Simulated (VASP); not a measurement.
# WS2 in VASP: further runs

WS2 is run at these levels: r2SCAN; tasks: single point.

Program: VASP 6.6.1. These are calculated values, not measurements. Logs are shortened: lines on timing, memory, paths and dates and some standing lists are left out, and cuts for length are marked.

## 1. The cell of the first run

The cell holds a slab with vacuum, 3 atoms: a = 3.149 Å, b = 3.172 Å, c = 30.833 Å, α = 90.00°, β = 90.00°, γ = 119.75°.

## 2. Single point, r2SCAN (uniaxial x strain -1.0%)

Contents of POSCAR:

```
WS2
1.0
    3.1485079199      0.0000000000      0.0000000000
   -1.5742539599      2.7542301441      0.0000000000
    0.0000000000      0.0000000000     30.8325707176
W S
1 2
Direct
    0.3336651390      0.6673302779      0.2918991116
    0.6665007638      0.3330015277      0.3426513600
    0.6665007638      0.3330015277      0.2411468632
```

Contents of INCAR.step1:

```
SYSTEM = WS2
ALGO = Normal ; DIPOL = 0.5 0.5 0.292
EDIFF = 1E-4 ; ENCUT = 520
GGA = PE ; IDIPOL = 3
ISMEAR = 0 ; LASPH = .TRUE.
LCHARG = .FALSE. ; LDIPOL = .TRUE.
LREAL = .FALSE. ; LWAVE = .TRUE.
NBANDS = 20 ; NELM = 80
PREC = Accurate ; SIGMA = 0.01
```

Contents of INCAR.step2:

```
SYSTEM = WS2
ALGO = Normal ; DIPOL = 0.5 0.5 0.292
EDIFF = 1E-6 ; ENCUT = 520
IDIPOL = 3 ; ISIF = 2
ISMEAR = 0 ; ISTART = 1
LASPH = .TRUE. ; LCHARG = .FALSE.
LDIPOL = .TRUE. ; LMIXTAU = .TRUE.
LREAL = .FALSE. ; LWAVE = .FALSE.
METAGGA = R2SCAN ; NBANDS = 20
NELM = 80 ; PREC = Accurate
SIGMA = 0.01
```

Contents of KPOINTS:

```
k-points
0
G
  12 12 1
  0 0 0
```

Potentials or basis: VASP PAW PBE potentials, release 64 (W_sv, S).

Launch:

```console
$ cat potpaw_PBE.64/W_sv/POTCAR potpaw_PBE.64/S/POTCAR > POTCAR
$ cp INCAR.step1 INCAR
$ mpirun -np 1 vasp_std > vasp.out
$ cp INCAR.step2 INCAR
$ mpirun -np 1 vasp_std > vasp.out
```

OUTCAR:

```text
SYSTEM = WS2
   EDIFF = 1E-6
   ENCUT = 520
   ISIF = 2
   ISMEAR = 0
   ISTART = 1
   LASPH = .TRUE.
   LREAL = .FALSE.
   METAGGA = R2SCAN
   NELM = 80
   PREC = Accurate

 ion  position               nearest neighbor table
   1  0.334  0.667  0.292-   2 2.40   3 2.40   2 2.40   3 2.40   2 2.41   3 2.41
   2  0.667  0.333  0.343-   1 2.40   1 2.40   1 2.41
   3  0.667  0.333  0.241-   1 2.40   1 2.40   1 2.41

  LATTYP: Found a base centered orthorhombic cell.
 ALAT       =     3.1485079199
 B/A-ratio  =     1.7495462703
 C/A-ratio  =     9.7927562839

  Lattice vectors:

 A1 = (   1.5742539599,  -2.7542301441,   0.0000000000)
 A2 = (   1.5742539600,   2.7542301441,   0.0000000000)
 A3 = (   0.0000000000,   0.0000000000,  30.8325707176)

Analysis of symmetry for initial positions (statically):
=====================================================================
 Subroutine PRICEL returns:
 Original cell was already a primitive cell.

 Routine SETGRP: Setting up the symmetry group for a
 base centered orthorhombic supercell.

 Subroutine GETGRP returns: Found  4 space group operations
 (whereof  2 operations were pure point group operations)
 out of a pool of  8 trial point group operations.

The static configuration has the point symmetry C_1h.
 The point group associated with its full space group is C_2v.

Analysis of symmetry for dynamics (positions and initial velocities):
=====================================================================
 Subroutine PRICEL returns:
 Original cell was already a primitive cell.

 Routine SETGRP: Setting up the symmetry group for a
 base centered orthorhombic supercell.

 Subroutine GETGRP returns: Found  4 space group operations
 (whereof  2 operations were pure point group operations)
 out of a pool of  8 trial point group operations.

The dynamic configuration has the point symmetry C_1h.
 The point group associated with its full space group is C_2v.

 Subroutine INISYM returns: Found  4 space group operations
 (whereof  2 operations are pure point group operations),
 and found     1 'primitive' translations

----------------------------------------------------------------------------------------

                                     Primitive cell

  volume of cell :     267.3713

  direct lattice vectors                    reciprocal lattice vectors
     3.148507920  0.000000000  0.000000000     0.317610762  0.181538932  0.000000000
    -1.574253960  2.754230144  0.000000000     0.000000000  0.363077865  0.000000000
     0.000000000  0.000000000 30.832570718     0.000000000  0.000000000  0.032433235

  length of vectors
     3.148507920  3.172390143 30.832570718     0.365831902  0.363077865  0.032433235

  position of ions in fractional coordinates (direct lattice)
     0.333665139  0.667330278  0.291899112
     0.666500764  0.333001528  0.342651360
     0.666500764  0.333001528  0.241146863

  ion indices of the primitive-cell ions
   primitive index   ion index
                 1           1
                 2           2
                 3           3

----------------------------------------------------------------------------------------

 KPOINTS: k-points

Automatic generation of k-mesh.
 Grid dimensions read from file:
 generate k-points for:   12   12    1

 Generating k-lattice:

  Cartesian coordinates                     Fractional coordinates (reciprocal lattice)
     0.026467564  0.015128244  0.000000000     0.083333333  0.000000000  0.000000000
     0.000000000  0.030256489  0.000000000     0.000000000  0.083333333  0.000000000
     0.000000000  0.000000000  0.032433235     0.000000000  0.000000000  1.000000000

  Length of vectors
     0.030485992  0.030256489  0.032433235

  Shift w.r.t. Gamma in fractional coordinates (k-lattice)
     0.000000000  0.000000000  0.000000000

 Subroutine IBZKPT returns following result:
 ===========================================

 Found     43 irreducible k-points:

 Following reciprocal coordinates:
            Coordinates               Weight
  0.000000  0.000000  0.000000      1.000000
  0.083333 -0.000000  0.000000      4.000000
  0.166667 -0.000000  0.000000      4.000000
  0.250000 -0.000000  0.000000      4.000000
  0.333333  0.000000  0.000000      4.000000
  0.416667  0.000000  0.000000      4.000000
[... 16 lines left out ...]
  0.333333  0.166667  0.000000      4.000000
  0.416667  0.166667  0.000000      4.000000
 [... further k-points ...]
   k-points           NKPTS =     43   k-points in BZ     NKDIM =     43   number of bands    NBANDS=     20
   number of dos      NEDOS =    301   number of ions     NIONS =      3
   total plane-waves  NPLWV = 138240
   dimension x,y,z NGX =    24 NGY =   24 NGZ =  240
   dimension x,y,z NGXF=    48 NGYF=   48 NGZF=  480
   ions per type =               1   2
   NGX,Y,Z   is equivalent  to a cutoff of  12.67, 12.58, 12.94 a.u.
   NGXF,Y,Z  is equivalent  to a cutoff of  25.34, 25.15, 25.88 a.u.
 SYSTEM =  WS2
   PREC   = accura    normal or accurate (medium, high low for compatibility)
   ISTART =      1    job   : 0-new  1-cont  2-samecut
   ICHARG =      0    charge: 1-file 2-atom 10-const
   ISPIN  =      1    spin polarized calculation?
   LNONCOLLINEAR =      F non collinear calculations
   LSORBIT =      F    spin-orbit coupling
   LASPH  =      T    aspherical Exc in radial PAW
   ENCUT  =  520.0 eV  38.22 Ry    6.18 a.u.   5.85  5.90 57.33*2*pi/ulx,y,z
   NELM   =     80;   NELMIN=  2; NELMDL=  0     # of ELM steps
   EDIFF  = 0.1E-05   stopping-criterion for ELM
   LREAL  =      F    real-space projection
   EDIFFG = 0.1E-04   stopping-criterion for IOM
   NSW    =      0    number of steps for IOM
   IBRION =     -1    ionic relax: 0-MD 1-quasi-New 2-CG
   NFREE  =      0    steps in history (QN), initial steepest desc. (CG)
   ISIF   =      2    stress and relaxation
   ISYM   =      2    0-nonsym 1-usesym 2-fastsym
   POTIM  = 0.5000    time-step for ionic-motion
   TEBEG  =    0.0;   TEEND  =   0.0 temperature during run
   PSTRESS=    0.0 pullay stress
   NELECT =      26.0000    total number of electrons
   NUPDOWN=      -1.0000    fix difference up-down
   EMIN   =  10.00;   EMAX   =-10.00  energy-range for DOS
   EFERMI =   0.00;   METHOD = LEGACY
   ISMEAR =     0;   SIGMA  =   0.01  broadening in eV -4-tet -1-fermi 0-gaus
   EFERMI_NEDOS =   21; number of points for ismear=-14 and -15
   IALGO  =     38    algorithm
   IMIX   =      4    mixing-type and parameters
     AMIX     =   0.40;   BMIX     =  1.00
     AMIX_MAG =   1.60;   BMIX_MAG =  1.00
  volume/ion in A,a.u.               =      89.12       601.44
  Fermi-wavevector in a.u.,A,eV,Ry     =   0.752826  1.422634  7.711052  0.566746
  Thomas-Fermi vector in A             =   1.850125
   LORBIT       =      0    0 simple, 1 ext, 2 COOP (PROOUT), +10 PAW based schemes
   METAGGA = R2SCAN    functional components
   LHFCALC =     F    Hartree Fock is set to
   AEXX    =    0.0000 exact exchange contribution
   IVDW    =     0    specifies the selected vdW correction
   LEPSILON=     F    determine dielectric tensor
   LRPA    =     F    only Hartree local field effects (RPA)
 non-spin polarized calculation
 Gauss-broadening in eV      SIGMA  =   0.01
  energy-cutoff  :      520.00
  volume of cell :      267.37
 maximum number of plane-waves:      7244
   NGX = 11   NGY = 11   NGZ =115

 dipolmoment           0.000000      0.000000      0.000000 electrons x Angstroem

 number of electron      25.9999998 magnetization

 dipolmoment           0.000000      0.000000     -0.000000 electrons x Angstroem

 Free energy of the ion-electron system (eV)
  ---------------------------------------------------
  ext. energy  EPLUGINS =         0.00000000
  ---------------------------------------------------
  free energy    TOTEN  =       -70.03439693 eV

  energy without entropy =      -70.03439693  energy(sigma->0) =      -70.03439693

 E-fermi :  -3.1874     XC(G=0):  -2.5455

 val. band max:       -3.3825041866   @ k =   0.3333   0.3333   0.0000
 cond. band min:      -1.3798245895   @ k =   0.3333   0.3333   0.0000
 fundamental gap:      2.0026795971
 Fermi energy:        -3.1874438537

 k-point     1 :       0.0000    0.0000    0.0000
  band No.  band energies     occupation
      1     -79.3184      2.00000
      2     -42.9196      2.00000
      3     -42.7553      2.00000
      4     -42.7366      2.00000
      5     -18.9201      2.00000
      6     -17.1869      2.00000
[... 12 lines left out ...]
     19       2.4932      0.00000
     20       2.5780      0.00000

 k-point     2 :       0.0833   -0.0000    0.0000
  band No.  band energies     occupation
      1     -79.3170      2.00000
      2     -42.9148      2.00000
      3     -42.7714      2.00000
      4     -42.7529      2.00000
      5     -18.7977      2.00000
      6     -17.1423      2.00000
[... 12 lines left out ...]
     19       2.6336      0.00000
     20       2.7782      0.00000

 k-point     3 :       0.1667   -0.0000    0.0000
  band No.  band energies     occupation
      1     -79.3131      2.00000
      2     -42.9015      2.00000
      3     -42.8391      2.00000
      4     -42.7730      2.00000
      5     -18.4492      2.00000
      6     -17.0157      2.00000
[... 12 lines left out ...]
     19       3.0480      0.00000
     20       3.2251      0.00000

 k-point     4 :       0.2500   -0.0000    0.0000
  band No.  band energies     occupation
      1     -79.3078      2.00000
      2     -42.9345      2.00000
      3     -42.8834      2.00000
      4     -42.7961      2.00000
      5     -17.9318      2.00000
      6     -16.8296      2.00000
[... 429 lines left out ...]
 k-point    23 :       0.3333    0.1667    0.0000
  band No.  band energies     occupation
      1     -79.2975      2.00000
      2     -43.0732      2.00000
      3     -42.8876      2.00000
      4     -42.8476      2.00000
      5     -16.6883      2.00000
      6     -16.3871      2.00000
[... 12 lines left out ...]
     19       5.4525      0.00000
     20       5.7394      0.00000

 k-point    24 :       0.4167    0.1667    0.0000
  band No.  band energies     occupation
      1     -79.2962      2.00000
      2     -43.0908      2.00000
      3     -42.8988      2.00000
      4     -42.8430      2.00000
      5     -16.5053      2.00000
      6     -16.3206      2.00000
[... 12 lines left out ...]
     19       5.7436      0.00000
     20       6.4938      0.00000

 [... further k-points ...]

------------------------ aborting loop because EDIFF is reached ----------------------------------------

 vacuum level on the upper side and lower side of the slab       (xc-potential included)         0.007         0.006

  FORCE on cell =-STRESS in cart. coord.  units (eV):
  Direction    XX          YY          ZZ          XY          YZ          ZX
  --------------------------------------------------------------------------------------
  -------------------------------------------------------------------------------------
  Total        0.9861665      0.2944611      0.0438995      0.0000000      0.0000000      0.0000000
  in kB        5.9094363      1.7645086      0.2630606      0.0000000      0.0000000      0.0000000
  external PRESSURE =       2.6456685 kB  Pullay stress =       0.0000000 kB

 VOLUME and BASIS-vectors are now :
 -----------------------------------------------------------------------------
  energy-cutoff  :      520.00
  volume of cell :      267.37
      direct lattice vectors                 reciprocal lattice vectors
     3.148507920  0.000000000  0.000000000     0.317610762  0.181538932  0.000000000
    -1.574253960  2.754230144  0.000000000     0.000000000  0.363077865  0.000000000
     0.000000000  0.000000000 30.832570718     0.000000000  0.000000000  0.032433235

 POSITION                                       TOTAL-FORCE (eV/Angst)
 -----------------------------------------------------------------------------------
      0.00000      1.83798      9.00000         0.000000      0.004397      0.000000
      1.57425      0.91716     10.56482        -0.000000     -0.002199      0.020936
      1.57425      0.91716      7.43518        -0.000000     -0.002199     -0.020936
 -----------------------------------------------------------------------------------
    total drift:                                0.000001      0.000091     -0.000005

  FREE ENERGIE OF THE ION-ELECTRON SYSTEM (eV)
  ---------------------------------------------------
  free  energy   TOTEN  =       -70.0343969288 eV

  energy  without entropy=      -70.0343969288  energy(sigma->0) =      -70.03439693

 vacuum level on the upper side and lower side of the slab         2.509         2.508
```

It took 13 min on 1 thread of Intel Xeon 6975P-C (Granite Rapids), shared host; peak memory 0.52 GiB.

What came out:

| Property | Result |
| --- | --- |
| Free energy | -70.0344 eV |
| Largest force | 0.021 eV/Å |
| Band gap on the k mesh | 2.00 eV |

Forces in eV/Å, atoms in the order of the input:
```
W    0.000  0.004  0.000
S    0.000 -0.002  0.021
S    0.000 -0.002 -0.021
```

Caveat: the cell differs from its parent crystal (uniaxial x strain -1.0%); the PAW data sets were made with another functional, which shifts forces and pressure a little; spin-orbit coupling is left out, which moves the levels of the heavy elements.

## 3. Single point, r2SCAN (uniaxial x strain +1.0%)

Contents of POSCAR:

```
WS2
1.0
    3.2121141405      0.0000000000      0.0000000000
   -1.6060570703      2.7542301441      0.0000000000
    0.0000000000      0.0000000000     30.8325707176
W S
1 2
Direct
    0.3330028690      0.6660057380      0.2918991116
    0.6668318988      0.3336637977      0.3423004083
    0.6668318988      0.3336637977      0.2414978149
```

Contents of INCAR.step1:

```
  PREC = Accurate
  ENCUT = 520
  ISMEAR = 0
  SIGMA = 0.01
  LREAL = F
  LASPH = T
  NELM = 100
  LDIPOL = T
  IDIPOL = 3
  DIPOL = 0.5 0.5 0.292
  NBANDS = 20
  GGA = PE
  ALGO = Normal
  EDIFF = 1E-4
  LWAVE = T
  LCHARG = F
```

Contents of INCAR.step2:

```
  PREC = Accurate
  ENCUT = 520
  EDIFF = 1E-6
  ISMEAR = 0
  SIGMA = 0.01
  LREAL = F
  LASPH = T
  NELM = 100
  ALGO = Normal
  ISIF = 2
  LWAVE = F
  LCHARG = F
  LDIPOL = T
  IDIPOL = 3
  DIPOL = 0.5 0.5 0.292
  METAGGA = R2SCAN
  LMIXTAU = T
  NBANDS = 20
  ISTART = 1
```

Contents of KPOINTS:

```
regular mesh
0
Gamma
  12 12 1
```

Potentials or basis: VASP PAW PBE potentials, release 64 (W_sv, S).

Launch:

```console
$ cat potpaw_PBE.64/W_sv/POTCAR potpaw_PBE.64/S/POTCAR > POTCAR
$ cp INCAR.step1 INCAR
$ mpirun -np 1 vasp_std > vasp.out
$ cp INCAR.step2 INCAR
$ mpirun -np 1 vasp_std > vasp.out
```

OUTCAR:

```text
PREC = Accurate
   ENCUT = 520
   EDIFF = 1E-6
   ISMEAR = 0
   LREAL = F
   LASPH = T
   NELM = 100
   ISIF = 2
   METAGGA = R2SCAN
   ISTART = 1

 ion  position               nearest neighbor table
   1  0.333  0.666  0.292-   2 2.41   3 2.41   2 2.41   3 2.41   2 2.41   3 2.41
   2  0.667  0.334  0.342-   1 2.41   1 2.41   1 2.41
   3  0.667  0.334  0.241-   1 2.41   1 2.41   1 2.41

  Warning from LATTYP: Monoclinic adjustment (A1->A3, A2->A1, A3->A2)!
  LATTYP: Found a base centered orthorhombic cell.
 ALAT       =     3.2121141405
 B/A-ratio  =     1.7149017897
 C/A-ratio  =     9.5988403179
[... 756 lines left out ...]
  --------------------------------------------------------------------------------------
  -------------------------------------------------------------------------------------
  Total       -0.7332960     -0.0945982      0.0424551      0.0000000      0.0000000      0.0000000
  in kB       -4.3071396     -0.5556386      0.2493676      0.0000000      0.0000000      0.0000000
  external PRESSURE =      -1.5378035 kB  Pullay stress =       0.0000000 kB

 VOLUME and BASIS-vectors are now :
 -----------------------------------------------------------------------------
  energy-cutoff  :      520.00
  volume of cell :      272.77
      direct lattice vectors                 reciprocal lattice vectors
     3.212114141  0.000000000  0.000000000     0.311321440  0.181538932  0.000000000
    -1.606057070  2.754230144  0.000000000     0.000000000  0.363077865  0.000000000
     0.000000000  0.000000000 30.832570718     0.000000000  0.000000000  0.032433235

 POSITION                                       TOTAL-FORCE (eV/Angst)
 -----------------------------------------------------------------------------------
     -0.00000      1.83433      9.00000         0.000000     -0.004382      0.000000
      1.60606      0.91899     10.55400        -0.000000      0.002191      0.020867
      1.60606      0.91899      7.44600        -0.000000      0.002191     -0.020867
 -----------------------------------------------------------------------------------
    total drift:                               -0.000000     -0.000037     -0.000092

  FREE ENERGIE OF THE ION-ELECTRON SYSTEM (eV)
  ---------------------------------------------------
  free  energy   TOTEN  =       -70.0366967624 eV

  energy  without entropy=      -70.0366967624  energy(sigma->0) =      -70.03669676

 vacuum level on the upper side and lower side of the slab         2.456         2.457
```

OUTCAR.step1:

```text
PREC = Accurate
   ENCUT = 520
   ISMEAR = 0
   LREAL = F
   LASPH = T
   NELM = 100
   GGA = PE
[... 786 lines left out ...]
      1.60606      0.91899     10.55400        -0.000000      0.006565      0.277575
      1.60606      0.91899      7.44600        -0.000000      0.006565     -0.277575
 -----------------------------------------------------------------------------------
    total drift:                               -0.000000     -0.000046     -0.000588

  FREE ENERGIE OF THE ION-ELECTRON SYSTEM (eV)
  ---------------------------------------------------
  free  energy   TOTEN  =       -23.6673169364 eV

  energy  without entropy=      -23.6673169364  energy(sigma->0) =      -23.66731694

 vacuum level on the upper side and lower side of the slab         2.018         2.017
```

Wall time 11 min (1 thread of Intel Xeon 6975P-C (Granite Rapids), shared host); peak memory 0.53 GiB.

What came out:

```yaml
Free_energy: -70.0367 eV
Largest_force: 0.021 eV/Å
Band_gap_on_the_k_mesh: 1.78 eV (least direct gap 1.86 eV)
```

Forces on the atoms (eV/Å):
```
W    0.000 -0.004  0.000
S    0.000  0.002  0.021
S    0.000  0.002 -0.021
```

Levels at points of the mesh, in eV from the valence-band top:
```tsv
k point	band 10	band 11	band 12	band 13	band 14	band 15	band 16	band 17
(0.00, 0.00, 0.00)	-2.23	-1.91	-1.84	0.00	2.95	3.01	3.10	3.21
(0.50, 0.00, 0.00)	-3.67	-2.29	-1.50	-1.04	2.86	3.36	4.36	4.94
(0.00, 0.50, 0.00)	-3.78	-2.25	-1.60	-0.99	2.89	3.37	4.32	4.90
```

Caveat: the cell differs from its parent crystal (uniaxial x strain +1.0%); the PAW data sets were made with another functional, which shifts forces and pressure a little; spin-orbit coupling is left out, which moves the levels of the heavy elements.

(Part 1 of 2 ends here.)
